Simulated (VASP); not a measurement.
# FeSi2 (P4/mmm) in VASP: a series of runs

FeSi2 is run at these levels: PBEsol; tasks: single point.

Program: VASP 6.6.1. These are calculated values, not measurements. Logs are shortened: lines on timing, memory, paths and dates and some standing lists are left out, and cuts for length are marked.

## (1) The cell of the first run

The structure is tetragonal, space group P4/mmm (No. 123). Conventional cell: a = 2.690 Å, b = 2.690 Å, c = 5.080 Å, α = 90.00°, β = 90.00°, γ = 90.00°. Within 3.1 Å of Fe (site symmetry 4/mmm) lie 8 Si at 2.35 Å and 4 Fe at 2.69 Å. Si (site symmetry 4mm) has 6 Si at 2.34 to 2.74 Å and 4 Fe at 2.35 Å within 3.1 Å.

## (2) Single point, PBEsol, collinear spin, zero start

INCAR

```
  PREC = Accurate
  ENCUT = 600
  EDIFF = 1E-6
  ISMEAR = -1
  SIGMA = 0.1
  LREAL = F
  LASPH = T
  NELM = 200
  ALGO = Normal
  ISIF = 2
  LWAVE = F
  LCHARG = T
  ISPIN = 2
  MAGMOM = 0 0 0 0 0 0
  LORBIT = 11
  LMAXMIX = 4
  GGA = PS
  LELF = T
  LVHAR = T
  NBANDS = 29
  GGA_COMPAT = F
```

KPOINTS

```
Automatic mesh
0
Gamma
  10 5 5
```

POSCAR

```
FeSi2
1.0
    2.6900000000      0.0000000000      0.0000000000
    0.0000000000      5.3800000000      0.0000000000
    0.0000000000      0.0000000000      5.0800000000
Fe Si
2 4
Direct
    0.0000000000      0.0000000000      0.0000000000
    0.0000000000      0.5000000000      0.0000000000
    0.5000000000      0.2500000000      0.2700000000
    0.5000000000      0.7500000000      0.2700000000
    0.5000000000      0.2500000000      0.7300000000
    0.5000000000      0.7500000000      0.7300000000
```

Potentials or basis: VASP PAW PBE potentials, release 64 (Fe, Si).

On the command line:

```sh
$ cat potpaw_PBE.64/Fe/POTCAR potpaw_PBE.64/Si/POTCAR > POTCAR
$ mpirun -np 1 vasp_std > vasp.out
```

OUTCAR:

```text
PREC = Accurate
   ENCUT = 600
   EDIFF = 1E-6
   ISMEAR = -1
   LREAL = F
   LASPH = T
   NELM = 200
   ISIF = 2
   ISPIN = 2
   LORBIT = 11
   GGA = PS

 ion  position               nearest neighbor table
   1  0.000  0.000  0.000-   3 2.35   4 2.35   5 2.35   6 2.35   3 2.35   4 2.35   5 2.35   6 2.35
                             2 2.69   2 2.69
   2  0.000  0.500  0.000-   3 2.35   4 2.35   5 2.35   6 2.35   3 2.35   4 2.35   5 2.35   6 2.35
                             1 2.69   1 2.69
   3  0.500  0.250  0.270-   5 2.34   2 2.35   1 2.35   1 2.35   2 2.35   4 2.69   4 2.69   5 2.74

   4  0.500  0.750  0.270-   6 2.34   2 2.35   1 2.35   1 2.35   2 2.35   3 2.69   3 2.69   6 2.74

   5  0.500  0.250  0.730-   3 2.34   2 2.35   1 2.35   1 2.35   2 2.35   6 2.69   6 2.69   3 2.74

   6  0.500  0.750  0.730-   4 2.34   2 2.35   1 2.35   1 2.35   2 2.35   5 2.69   5 2.69   4 2.74

  LATTYP: Found a simple orthorhombic cell.
 ALAT       =     2.6900000000
 B/A-ratio  =     1.8884758364
 C/A-ratio  =     2.0000000000

  Lattice vectors:

 A1 = (  -2.6900000000,   0.0000000000,   0.0000000000)
 A2 = (   0.0000000000,   0.0000000000,   5.0800000000)
 A3 = (   0.0000000000,   5.3800000000,   0.0000000000)

Analysis of symmetry for initial positions (statically):
=====================================================================
 Subroutine PRICEL returns following result:

  LATTYP: Found a simple tetragonal cell.
 ALAT       =     2.6900000000
 C/A-ratio  =     1.8884758364

  Lattice vectors:

 A1 = (   2.6900000000,   0.0000000000,   0.0000000000)
 A2 = (   0.0000000000,   2.6900000000,   0.0000000000)
 A3 = (   0.0000000000,   0.0000000000,   5.0800000000)

   2 primitive cells build up your supercell.

 Routine SETGRP: Setting up the symmetry group for a
 simple orthorhombic supercell.

 Subroutine GETGRP returns: Found  8 space group operations
 (whereof  8 operations were pure point group operations)
 out of a pool of  8 trial point group operations.

The static configuration has the point symmetry D_2h.

Analysis of symmetry for dynamics (positions and initial velocities):
=====================================================================
 Subroutine PRICEL returns following result:

  LATTYP: Found a simple tetragonal cell.
 ALAT       =     2.6900000000
 C/A-ratio  =     1.8884758364

  Lattice vectors:

 A1 = (   2.6900000000,   0.0000000000,   0.0000000000)
 A2 = (   0.0000000000,   2.6900000000,   0.0000000000)
 A3 = (   0.0000000000,   0.0000000000,   5.0800000000)

   2 primitive cells build up your supercell.

 Routine SETGRP: Setting up the symmetry group for a
 simple orthorhombic supercell.

 Subroutine GETGRP returns: Found  8 space group operations
 (whereof  8 operations were pure point group operations)
 out of a pool of  8 trial point group operations.

The dynamic configuration has the point symmetry D_2h.

Analysis of structural, dynamic, and magnetic symmetry:
=====================================================================
 Subroutine PRICEL returns following result:

  LATTYP: Found a simple tetragonal cell.
 ALAT       =     2.6900000000
 C/A-ratio  =     1.8884758364

  Lattice vectors:

 A1 = (   2.6900000000,   0.0000000000,   0.0000000000)
 A2 = (   0.0000000000,   2.6900000000,   0.0000000000)
 A3 = (   0.0000000000,   0.0000000000,   5.0800000000)

   2 primitive cells build up your supercell.

 Routine SETGRP: Setting up the symmetry group for a
 simple orthorhombic supercell.

 Subroutine GETGRP returns: Found  8 space group operations
 (whereof  8 operations were pure point group operations)
 out of a pool of  8 trial point group operations.

The overall configuration has the point symmetry D_2h.

 Subroutine INISYM returns: Found  8 space group operations
 (whereof  8 operations are pure point group operations),
 and found     2 'primitive' translations

----------------------------------------------------------------------------------------

                                     Primitive cell

  volume of cell :      36.7594

  direct lattice vectors                    reciprocal lattice vectors
     2.690000000  0.000000000  0.000000000     0.371747212  0.000000000  0.000000000
     0.000000000  2.690000000  0.000000000     0.000000000  0.371747212  0.000000000
     0.000000000  0.000000000  5.080000000     0.000000000  0.000000000  0.196850394

  length of vectors
     2.690000000  2.690000000  5.080000000     0.371747212  0.371747212  0.196850394

  position of ions in fractional coordinates (direct lattice)
     0.000000000  0.000000000  0.000000000
     0.500000000  0.500000000  0.270000000
     0.500000000  0.500000000  0.730000000

  ion indices of the primitive-cell ions
   primitive index   ion index
                 1           1
                 2           3
                 3           5

----------------------------------------------------------------------------------------

 KPOINTS: Automatic mesh

Automatic generation of k-mesh.
 Grid dimensions read from file:
 generate k-points for:   10    5    5

 Generating k-lattice:

  Cartesian coordinates                     Fractional coordinates (reciprocal lattice)
     0.037174721  0.000000000  0.000000000     0.100000000  0.000000000  0.000000000
     0.000000000  0.037174721  0.000000000     0.000000000  0.200000000  0.000000000
     0.000000000  0.000000000  0.039370079     0.000000000  0.000000000  0.200000000

  Length of vectors
     0.037174721  0.037174721  0.039370079

  Shift w.r.t. Gamma in fractional coordinates (k-lattice)
     0.000000000  0.000000000  0.000000000

 Subroutine IBZKPT returns following result:
 ===========================================

 Found     54 irreducible k-points:

 Following reciprocal coordinates:
            Coordinates               Weight
  0.000000  0.000000  0.000000      1.000000
  0.100000  0.000000  0.000000      2.000000
  0.200000  0.000000  0.000000      2.000000
  0.300000  0.000000  0.000000      2.000000
  0.400000  0.000000  0.000000      2.000000
  0.500000  0.000000  0.000000      1.000000
[... 16 lines left out ...]
  0.400000  0.000000  0.200000      4.000000
  0.500000  0.000000  0.200000      2.000000
 [... further k-points ...]
   k-points           NKPTS =     54   k-points in BZ     NKDIM =     54   number of bands    NBANDS=     29
   number of dos      NEDOS =    301   number of ions     NIONS =      6
   total plane-waves  NPLWV =  48384
   dimension x,y,z NGX =    24 NGY =   48 NGZ =   42
   dimension x,y,z NGXF=    48 NGYF=   96 NGZF=   84
   ions per type =               2   4
   NGX,Y,Z   is equivalent  to a cutoff of  14.83, 14.83, 13.74 a.u.
   NGXF,Y,Z  is equivalent  to a cutoff of  29.66, 29.66, 27.49 a.u.
 SYSTEM =  unknown system
   PREC   = accura    normal or accurate (medium, high low for compatibility)
   ISTART =      0    job   : 0-new  1-cont  2-samecut
   ICHARG =      2    charge: 1-file 2-atom 10-const
   ISPIN  =      2    spin polarized calculation?
   LNONCOLLINEAR =      F non collinear calculations
   LSORBIT =      F    spin-orbit coupling
   LASPH  =      T    aspherical Exc in radial PAW
   ENCUT  =  600.0 eV  44.10 Ry    6.64 a.u.   5.37 10.75 10.15*2*pi/ulx,y,z
   NELM   =    200;   NELMIN=  2; NELMDL= -5     # of ELM steps
   EDIFF  = 0.1E-05   stopping-criterion for ELM
   LREAL  =      F    real-space projection
   EDIFFG = 0.1E-04   stopping-criterion for IOM
   NSW    =      0    number of steps for IOM
   IBRION =     -1    ionic relax: 0-MD 1-quasi-New 2-CG
   NFREE  =      0    steps in history (QN), initial steepest desc. (CG)
   ISIF   =      2    stress and relaxation
   ISYM   =      2    0-nonsym 1-usesym 2-fastsym
   POTIM  = 0.5000    time-step for ionic-motion
   TEBEG  =    0.0;   TEEND  =   0.0 temperature during run
   PSTRESS=    0.0 pullay stress
   NELECT =      32.0000    total number of electrons
   NUPDOWN=      -1.0000    fix difference up-down
   EMIN   =  10.00;   EMAX   =-10.00  energy-range for DOS
   EFERMI =   0.00;   METHOD = LEGACY
   ISMEAR =    -1;   SIGMA  =   0.10  broadening in eV -4-tet -1-fermi 0-gaus
   EFERMI_NEDOS =   21; number of points for ismear=-14 and -15
   IALGO  =     38    algorithm
   IMIX   =      4    mixing-type and parameters
     AMIX     =   0.40;   BMIX     =  1.00
     AMIX_MAG =   1.60;   BMIX_MAG =  1.00
  volume/ion in A,a.u.               =      12.25        82.69
  Fermi-wavevector in a.u.,A,eV,Ry     =   1.240677  2.344540 20.943168  1.539279
  Thomas-Fermi vector in A             =   2.375107
   LORBIT       =     11    0 simple, 1 ext, 2 COOP (PROOUT), +10 PAW based schemes
   GGA     = PS    functional components
   LHFCALC =     F    Hartree Fock is set to
   AEXX    =    0.0000 exact exchange contribution
   IVDW    =     0    specifies the selected vdW correction
   LEPSILON=     F    determine dielectric tensor
   LRPA    =     F    only Hartree local field effects (RPA)
 spin polarized calculation
  energy-cutoff  :      600.00
  volume of cell :       73.52
 maximum number of plane-waves:      2468
 NGX is ok and might be reduce to    24

 number of electron      31.9999996 magnetization       0.0001641

 number of electron      31.9999996 magnetization      -0.0000168

 Free energy of the ion-electron system (eV)
  ---------------------------------------------------
  ext. energy  EPLUGINS =         0.00000000
  ---------------------------------------------------
  free energy    TOTEN  =       -43.93388158 eV

  energy without entropy =      -43.86280788  energy(sigma->0) =      -43.89834473

 E-fermi :   9.9272     XC(G=0): -12.0977

 val. band max:        9.8901939073   @ k =   0.4000   0.2000   0.2000
 cond. band min:       9.9322312925   @ k =   0.3000   0.0000   0.0000
 fundamental gap:      0.0420373852
 Fermi energy:         9.9271983021

 spin component 1

 k-point     1 :       0.0000    0.0000    0.0000
  band No.  band energies     occupation
      1      -4.0179      1.00000
      2      -0.0343      1.00000
      3       0.8931      1.00000
      4       1.9593      1.00000
      5       1.9813      1.00000
      6       3.0137      1.00000
[... 20 lines left out ...]
     27      18.4823      0.00000
     28      19.6140      0.00000
[... 683 lines left out ...]
 k-point    24 :       0.5000    0.0000    0.2000
  band No.  band energies     occupation
      1       0.1306      1.00000
      2       2.1667      1.00000
      3       2.1718      1.00000
      4       2.4367      1.00000
      5       4.9360      1.00000
      6       4.9360      1.00000
[... 20 lines left out ...]
     27      15.3270      0.00000
     28      16.8767      0.00000

 [... further k-points ...]

 spin component 2

 k-point     1 :       0.0000    0.0000    0.0000
  band No.  band energies     occupation
      1      -4.0179      1.00000
      2      -0.0343      1.00000
      3       0.8931      1.00000
      4       1.9593      1.00000
      5       1.9813      1.00000
      6       3.0137      1.00000
[... 20 lines left out ...]
     27      18.4823      0.00000
     28      19.6140      0.00000
[... 683 lines left out ...]
 k-point    24 :       0.5000    0.0000    0.2000
  band No.  band energies     occupation
      1       0.1306      1.00000
      2       2.1667      1.00000
      3       2.1719      1.00000
      4       2.4367      1.00000
      5       4.9360      1.00000
      6       4.9360      1.00000
[... 20 lines left out ...]
     27      15.3270      0.00000
     28      16.8767      0.00000

 [... further k-points ...]

 [bands above 28 left out]

------------------------ aborting loop because EDIFF is reached ----------------------------------------

  FORCE on cell =-STRESS in cart. coord.  units (eV):
  Direction    XX          YY          ZZ          XY          YZ          ZX
  --------------------------------------------------------------------------------------
  -------------------------------------------------------------------------------------
  Total       -0.3461570     -0.3460518      0.8705377      0.0000000      0.0000000      0.0000000
  in kB       -7.5437174     -7.5414253     18.9714234      0.0000000      0.0000000      0.0000000
  external PRESSURE =       1.2954269 kB  Pullay stress =       0.0000000 kB

 VOLUME and BASIS-vectors are now :
 -----------------------------------------------------------------------------
  energy-cutoff  :      600.00
  volume of cell :       73.52
      direct lattice vectors                 reciprocal lattice vectors
     2.690000000  0.000000000  0.000000000     0.371747212  0.000000000  0.000000000
     0.000000000  5.380000000  0.000000000     0.000000000  0.185873606  0.000000000
     0.000000000  0.000000000  5.080000000     0.000000000  0.000000000  0.196850394

 POSITION                                       TOTAL-FORCE (eV/Angst)
 -----------------------------------------------------------------------------------
      0.00000      0.00000      0.00000         0.000000      0.000000      0.000000
      0.00000      2.69000      0.00000         0.000000     -0.000000      0.000000
      1.34500      1.34500      1.37160        -0.000000      0.000000      0.234415
      1.34500      4.03500      1.37160        -0.000000      0.000000      0.234415
      1.34500      1.34500      3.70840         0.000000      0.000000     -0.234415
      1.34500      4.03500      3.70840         0.000000      0.000000     -0.234415
 -----------------------------------------------------------------------------------
    total drift:                               -0.000000      0.000000      0.000000

  FREE ENERGIE OF THE ION-ELECTRON SYSTEM (eV)
  ---------------------------------------------------
  free  energy   TOTEN  =       -43.9338815773 eV

  energy  without entropy=      -43.8628078815  energy(sigma->0) =      -43.89834473

 total charge

# of ion       s       p       d       tot
------------------------------------------
    1        0.470   0.710   6.714   7.894
    2        0.470   0.710   6.714   7.894
    3        0.734   0.898   0.000   1.632
    4        0.734   0.898   0.000   1.632
    5        0.734   0.898   0.000   1.632
    6        0.734   0.898   0.000   1.632
--------------------------------------------------
tot          3.876   5.013  13.428  22.317

 magnetization (x)

# of ion       s       p       d       tot
------------------------------------------
    1        0.000   0.000  -0.000  -0.000
    2        0.000   0.000  -0.000  -0.000
    3        0.000  -0.000   0.000   0.000
    4        0.000  -0.000   0.000   0.000
    5        0.000  -0.000   0.000   0.000
    6        0.000  -0.000   0.000   0.000
--------------------------------------------------
tot          0.000   0.000  -0.000  -0.000
```

It took 9.8 min on 1 thread of Oxide Virtual Turin-like, shared host; peak memory 0.34 GiB.

What came out:

| Property | Result |
| --- | --- |
| Free energy | -43.9339 eV |
| Pressure | 0.1 GPa |
| Largest force | 0.234 eV/Å |
| Band gap on the k mesh | zero (filled and empty bands overlap) |
| Net moment | 0.00 μB per cell |
| Valence electrons inside the program's atomic spheres | Fe 7.89; Si 1.63 |

Forces on the atoms (eV/Å):
```
Fe   0.000  0.000  0.000
Fe   0.000  0.000  0.000
Si   0.000  0.000  0.234
Si   0.000  0.000  0.234
Si   0.000  0.000 -0.234
Si   0.000  0.000 -0.234
```

Levels at points of the mesh, in eV from the Fermi level:
Spin up:
```
           k point  band 14  band 15  band 16  band 17  band 18  band 19
(0.00, 0.00, 0.00)    -1.50    -1.08    -0.66     0.16     1.58     2.36
(0.50, 0.00, 0.00)    -2.12    -1.08     0.16     0.16     0.57     1.58
```
Spin down:
```
           k point  band 14  band 15  band 16  band 17  band 18  band 19
(0.00, 0.00, 0.00)    -1.50    -1.08    -0.66     0.16     1.58     2.36
(0.50, 0.00, 0.00)    -2.12    -1.08     0.16     0.16     0.57     1.58
```

Caveat: no moment was typed at the start, so none could form; the PAW data sets were made with another functional, which shifts forces and pressure a little.

## (3) Single point, PBEsol, collinear spin, ferromagnetic start

INCAR

```
SYSTEM = FeSi2
ALGO     = Normal         ! electronic algorithm
EDIFF    = 1E-6           ! SCF threshold, eV
ENCUT    = 600            ! plane-wave cutoff, eV
GGA      = PS             ! functional
GGA_COMPAT= .FALSE.      
ISIF     = 2              ! what is computed and relaxed
ISMEAR   = -1             ! smearing method
ISPIN    = 2              ! spin polarisation
LASPH    = .TRUE.         ! aspherical terms in the spheres
LCHARG   = .FALSE.        ! write CHGCAR
LMAXMIX  = 4              ! l up to which the mixer works
LORBIT   = 11             ! projections on sites
LREAL    = .FALSE.        ! projectors in reciprocal space
LWAVE    = .FALSE.        ! write WAVECAR
MAGMOM   = 6 6 0 0 0 0    ! initial moments
NBANDS   = 29             ! bands
NELM     = 200            ! most SCF steps
PREC     = Accurate       ! precision mode
SIGMA    = 0.1            ! smearing width, eV
```

KPOINTS

```
k-points
0
G
  10 5 5
  0 0 0
```

POSCAR is that of step 2.

Potentials or basis: VASP PAW PBE potentials, release 64 (Fe, Si).

On the command line:

```sh
$ cat potpaw_PBE.64/Fe/POTCAR potpaw_PBE.64/Si/POTCAR > POTCAR
$ mpirun -np 1 vasp_std > vasp.out
```

Wall time 10 min (1 thread of Oxide Virtual Turin-like, shared host); peak memory 0.34 GiB.

Results (log left out):

- Free energy: -43.9339 eV
- Pressure: 0.2 GPa
- Largest force: 0.235 eV/Å
- Band gap on the k mesh: zero (filled and empty bands overlap)
- Net moment: 0.00 μB per cell
- Valence electrons inside the program's atomic spheres: Fe 7.89; Si 1.63

Forces in eV/Å, atoms in the order of the input:
```
Fe   0.000  0.000  0.000
Fe   0.000  0.000  0.000
Si   0.000  0.000  0.235
Si   0.000  0.000  0.235
Si   0.000  0.000 -0.235
Si   0.000  0.000 -0.235
```

Stress tensor (GPa, compression positive):
```
-0.73  0.00  0.00
 0.00 -0.73  0.00
 0.00  0.00  1.93
```

Levels at points of the mesh, in eV from the Fermi level:
Spin up:
```csv
k point,band 13,band 14,band 15,band 16,band 17,band 18,band 19,band 20
"(0.00, 0.00, 0.00)",-1.50,-1.50,-1.08,-0.66,0.16,1.58,2.36,4.51
"(0.50, 0.00, 0.00)",-2.21,-2.12,-1.08,0.16,0.16,0.57,1.58,2.36
```
Spin down:
| k point | band 14 | band 15 | band 16 | band 17 | band 18 | band 19 |
| --- | --- | --- | --- | --- | --- | --- |
| (0.00, 0.00, 0.00) | -1.50 | -1.08 | -0.66 | 0.16 | 1.59 | 2.36 |
| (0.50, 0.00, 0.00) | -2.12 | -1.08 | 0.16 | 0.16 | 0.57 | 1.59 |

Caveat: the moments typed at the start vanished in this run; the PAW data sets were made with another functional, which shifts forces and pressure a little.

The gap in the log of VASP goes by the Fermi energy; the results here count the filled bands.